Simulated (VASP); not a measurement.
# B15As16H (a cell with a defect) in VASP: a series of runs, part 2 of 2

VASP 6.6.1.

### Step 3. Single point, PBE

File INCAR:

```
SYSTEM = B15As16H
PREC     = Accurate       ! precision mode
ENCUT    = 420            ! plane-wave cutoff, eV
EDIFF    = 1E-6           ! SCF threshold, eV
ISMEAR   = 0              ! smearing method
SIGMA    = 0.01           ! smearing width, eV
LREAL    = Auto         
LASPH    = .TRUE.         ! aspherical terms in the spheres
NELM     = 120            ! most SCF steps
ALGO     = Normal         ! electronic algorithm
ISIF     = 2              ! what is computed and relaxed
LWAVE    = .FALSE.        ! write WAVECAR
LCHARG   = .TRUE.         ! write CHGCAR
GGA      = PE             ! functional
LELF     = .TRUE.         ! ELF
LVHAR    = .TRUE.       
NBANDS   = 85             ! bands
GGA_COMPAT= .FALSE.
```

File KPOINTS:

```
Automatic mesh
0
Gamma
  1 1 1
  0.25 0.25 0.25
```

File POSCAR:

```
B15As16H
1.0
   -4.8093417967      4.8093417967     -4.8093417967
    4.8093417967      4.8093417967      4.8093417967
    4.8093417967     -4.8093417967     -4.8093417967
B As H
15 16 1
Direct
    0.0024128651      0.0015389975      0.7508550075
   -0.0048382377      0.2490444853      0.4983304957
    0.0011593558      0.5018553695      0.2517662174
    0.0042318963      0.7526416167      0.0022516800
    0.2489570137     -0.0044718439      0.4981518782
    0.2480598042      0.2486246099      0.2438115608
    0.2546237842      0.5033584867      0.0047762236
    0.2513663878      0.7510040078      0.7521281965
    0.5016030632      0.0027044705      0.2507436736
    0.5027221952      0.2518679953     -0.0008133031
    0.5028379566      0.7562900494      0.5044490797
    0.7524058052      0.0044318675      0.0015524069
    0.7564044554      0.2547124275      0.7524545514
    0.7496610965      0.5028866210      0.5013383088
    0.7527083595      0.7533517792      0.2538532391
    0.0001439119      0.0007466334     -0.0022441234
    0.0053071867      0.2518373972      0.7522839004
    0.0021336410      0.5026552951      0.5025989119
    0.0010985671      0.7493011604      0.2502271112
    0.2527138892      0.0024715886      0.7515056458
    0.2280549143      0.2283784284      0.4772233163
    0.2518929032      0.5033001768      0.2547450192
    0.2538325560      0.7529166609      0.0024978187
    0.5030303469      0.0054553193      0.5013098483
    0.5020680034      0.2531992027      0.2516930763
    0.5056440764      0.5066537706      0.0102789538
    0.5055259731      0.7594671501      0.7548569379
    0.7489094457      0.0011223148      0.2502406362
    0.7532463901      0.2540419760      0.0018506072
    0.7599920242      0.5047082570      0.7563153606
    0.7522410107      0.7534137137      0.5036570311
    0.4083936734      0.4085645923      0.6551926209
```

Potentials or basis: VASP PAW PBE potentials, release 64 (B, As, H).

Started as:

```console
cat potpaw_PBE.64/B/POTCAR potpaw_PBE.64/As/POTCAR potpaw_PBE.64/H/POTCAR > POTCAR
mpirun -np 1 vasp_std > vasp.out
```

Wall time 1.7 min (1 thread of Intel Xeon 8259CL, shared host); peak memory 0.41 GiB.

It converged, with:

```
Free energy   : -174.5334 eV
Pressure      : 2.1 GPa
Largest force : 0.099 eV/Å
```

Forces in eV/Å, atoms in the order of the input:
```
B   -0.003  0.001 -0.001
B    0.007  0.001  0.002
B    0.003 -0.002 -0.010
B    0.002  0.012 -0.002
B    0.003  0.002 -0.014
B    0.001  0.011 -0.001
B    0.001 -0.007  0.020
B   -0.005  0.024 -0.007
B   -0.001  0.002  0.005
B    0.026 -0.002 -0.006
B   -0.040 -0.006 -0.003
B    0.005 -0.005 -0.015
B   -0.007 -0.027 -0.005
B   -0.005  0.007 -0.042
B    0.004  0.002 -0.014
As  -0.009 -0.005 -0.003
As   0.009  0.003 -0.003
As  -0.008  0.000  0.020
As  -0.003 -0.010 -0.001
As   0.001 -0.008  0.012
As  -0.033 -0.039  0.033
As   0.002  0.009  0.004
As   0.006 -0.011 -0.005
As   0.010  0.007 -0.010
As  -0.010 -0.010  0.003
As  -0.031  0.027  0.023
As   0.002 -0.036 -0.014
As   0.003  0.000  0.014
As  -0.014  0.012  0.005
As   0.021 -0.011  0.058
As   0.007  0.000  0.011
H    0.059  0.058 -0.055
```

Stress tensor (GPa, compression positive):
```
 2.14  0.94 -0.66
 0.94  1.85 -0.87
-0.66 -0.87  2.21
```

Levels at points of the mesh, in eV from the Fermi level:
```
           k point  band 59  band 60  band 61  band 62  band 63  band 64  band 65  band 66  band 67  band 68
(0.25, 0.25, 0.25)    -1.33    -1.30    -1.28    -0.92    -0.01     0.01     2.05     2.16     2.16     2.19
```

Caveat: the k points lie up to 0.92 Å⁻¹ apart, too coarse for converged energies, forces and pressures.

### Step 4. Single point, r2SCAN

File POSCAR:

```
B15As16H
1.0
   -4.8093417967      4.8093417967     -4.8093417967
    4.8093417967      4.8093417967      4.8093417967
    4.8093417967     -4.8093417967     -4.8093417967
B As H
15 16 1
Direct
    0.0020013947     -0.0000638871      0.7510161587
   -0.0040069772      0.2470842067      0.4983448298
    0.0021539371      0.4997255301      0.2513980660
    0.0028031225      0.7462651101     -0.0023729451
    0.2493766855     -0.0056729881      0.4985852704
    0.2487645516      0.2468054315      0.2452323040
    0.2549692262      0.5002764110      0.0054714212
    0.2553728330      0.7544970496      0.7518717933
    0.5018602631      0.0002699085      0.2515008137
    0.5024399427      0.2531494591      0.0056269567
    0.5023333537      0.7543516128      0.5044865016
    0.7482551017      0.0008195630     -0.0022433357
    0.7564255480      0.2531724947      0.7517160590
    0.7563963780      0.5004102754      0.5044438001
    0.7482850966      0.7461097298      0.2520338107
   -0.0010695922     -0.0030514937     -0.0027578828
    0.0034170351      0.2498481442      0.7531554122
    0.0036421297      0.5020701026      0.5014055970
   -0.0007606542      0.7461966326      0.2485267979
    0.2520422425      0.0015506583      0.7533160197
    0.2315799912      0.2296706622      0.4809313872
    0.2520593066      0.5018472449      0.2527806844
    0.2536208043      0.7503192566      0.0016827063
    0.5040712322      0.0014908794      0.5013352712
    0.5038492441      0.2501078062      0.2528588782
    0.5012093153      0.4992141519     -0.0033650062
    0.5013519016      0.7453832385      0.7506509509
    0.7480332980     -0.0030761387      0.2484524144
    0.7523284319      0.2515086060      0.0015934593
    0.7474490949      0.4992900876      0.7506502051
    0.7521769480      0.7502134987      0.5027786723
    0.4130136688      0.4118551036      0.6614966005
```

File INCAR.step1:

```
SYSTEM = B15As16H
PREC = Accurate
ENCUT = 460
ISMEAR = -1
SIGMA = 0.01
LREAL = Auto
LASPH = .True.
NELM = 120
NELECT = 128.0
NBANDS = 85
GGA = PE
ALGO = Normal
EDIFF = 1E-5
LWAVE = .True.
LCHARG = .False.
GGA_COMPAT = .False.
```

File INCAR.step2:

```
SYSTEM = B15As16H
PREC = Accurate
ENCUT = 460
EDIFF = 1E-6
ISMEAR = -1
SIGMA = 0.01
LREAL = Auto
LASPH = .True.
NELM = 120
ALGO = Normal
ISIF = 2
LWAVE = .False.
LCHARG = .False.
METAGGA = R2SCAN
LMIXTAU = .True.
NELECT = 128.0
NBANDS = 85
ISTART = 1
GGA_COMPAT = .False.
```

KPOINTS is that of step 3.

Started as:

```console
cat potpaw_PBE.64/B/POTCAR potpaw_PBE.64/As/POTCAR potpaw_PBE.64/H/POTCAR > POTCAR
cp INCAR.step1 INCAR
mpirun -np 1 vasp_std > vasp.out
cp INCAR.step2 INCAR
mpirun -np 1 vasp_std > vasp.out
```

Run time: 4.9 min. Hardware: 1 thread of Intel Xeon 8259CL, shared host; peak memory 0.54 GiB.

The run converged. Its results:

```
Free energy   : -335.3701 eV
Largest force : 0.277 eV/Å
```

Forces in eV/Å, atoms in the order of the input:
```
B   -0.011  0.009  0.015
B   -0.039 -0.005 -0.007
B   -0.004 -0.004 -0.005
B   -0.008 -0.022  0.025
B   -0.003 -0.016  0.041
B   -0.002 -0.017 -0.001
B   -0.016  0.020 -0.045
B   -0.023  0.014 -0.009
B   -0.007 -0.022  0.007
B    0.036  0.011  0.019
B    0.013 -0.018 -0.023
B   -0.040 -0.021  0.009
B    0.016  0.017  0.018
B    0.027 -0.025 -0.026
B   -0.015 -0.009  0.029
As   0.001  0.039 -0.005
As  -0.002  0.006 -0.001
As  -0.013 -0.009  0.008
As  -0.010 -0.007 -0.041
As  -0.007  0.001  0.006
As   0.115  0.123 -0.115
As   0.003 -0.018  0.019
As   0.019  0.002  0.004
As   0.013  0.001  0.016
As  -0.019 -0.008 -0.008
As   0.089 -0.101 -0.094
As   0.100  0.094  0.106
As   0.050  0.015  0.013
As   0.008 -0.004 -0.010
As  -0.109  0.096 -0.092
As  -0.003  0.018 -0.011
H   -0.159 -0.161  0.160
```

Levels at points of the mesh, in eV from the Fermi level:
```
           k point  band 61  band 62  band 63  band 64  band 65  band 66  band 67  band 68
(0.25, 0.25, 0.25)    -1.74    -1.27    -0.30    -0.29     1.83     1.88     1.88     1.94
```

Caveat: the k points lie up to 0.92 Å⁻¹ apart, too coarse for converged energies, forces and pressures; the cell carries a net charge on a neutralising background, which shifts energy and pressure; the cell is charged against a uniform background, so pressure and absolute levels hang on convention; the PAW data sets were made with another functional, which shifts forces and pressure a little.
